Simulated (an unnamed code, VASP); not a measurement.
## Ti in VASP and in the unnamed code

File INCAR:

```
SYSTEM = Ti
ALGO = Normal
EDIFF = 1E-6
ENCUT = 520
GGA = PE
ISIF = 2
ISMEAR = -1
ISPIN = 2
LASPH = .True.
LCHARG = .False.
LMAXMIX = 4
LORBIT = 11
LREAL = .False.
LWAVE = .False.
MAGMOM = 1 1 1
NBANDS = 29
NELM = 150
PREC = Accurate
SIGMA = 0.05
```

KPOINTS

```
k-points
0
Gamma
  11 11 15
  0 0 0
```

Contents of POSCAR:

```
Ti
1.0
    4.6993881041      0.0000000000      0.0000000000
   -2.3496940520      4.0697894804      0.0000000000
    0.0000000000      0.0000000000      2.9040150950
Ti
3
Direct
    0.0000000000      1.0000000000      0.0000000000
    0.3333333333      0.6666666667      0.5000000000
    0.6666666667      0.3333333333      0.5000000000
```

Input for the unnamed code:

```yaml
crystal:
  lattice:
    - [4.6993881041, 0.0, 0.0]
    - [-2.349694052, 4.0697894804, 0.0]
    - [0.0, 0.0, 2.904015095]
  atoms:
    - { symbol: Ti, position: [0.0, 1.0, 0.0], spin: 1.0 }
    - { symbol: Ti, position: [0.3333333333, 0.6666666667, 0.5], spin: 1.0 }
    - { symbol: Ti, position: [0.6666666667, 0.3333333333, 0.5], spin: 1.0 }
hamiltonian:
  xc: pbe
  pseudopotentials:
    kind: paw
    paw:
      Ti: "pseudopotentials/Ti.paw"
basis:
  ecutwfc: 420
  fft_grid_basis: typed
kpoints:
  mp_grid: { grid: [11, 11, 15], shift: [0, 0, 0] }
magnetization:
  spin_polarized: true
scf:
  occupations: { method: fermi_dirac, width: 0.05 }
output:
  stress: true
```

Alike in both runs: task single point; functional PBE; k mesh 11 × 11 × 15; occupations fermi-dirac, width 0.05 eV; collinear spin.

|  | VASP | unnamed code |
| --- | --- | --- |
| version | VASP 6.6.1 | unnamed code |
| potentials or method | VASP PAW PBE potentials, release 64 (Ti_sv) | plane waves (420 eV) with PAW, scalar-relativistic |
| plane-wave cutoff (eV) | 520 | 420 |
| valence electrons in the cell | 36 | 36 |

|  | VASP | unnamed code | unnamed code less VASP |
| --- | --- | --- | --- |
| pressure (GPa) | -7.6 | -7.5 | +0.15 |
| traceless stress, the component that is largest in VASP (GPa) | -0.17 | -0.17 | -0.003 |
| net moment per atom (μB) | 0.00 | 0.00 | 0.000 |

The unnamed code's warnings: seeded moment not kept.
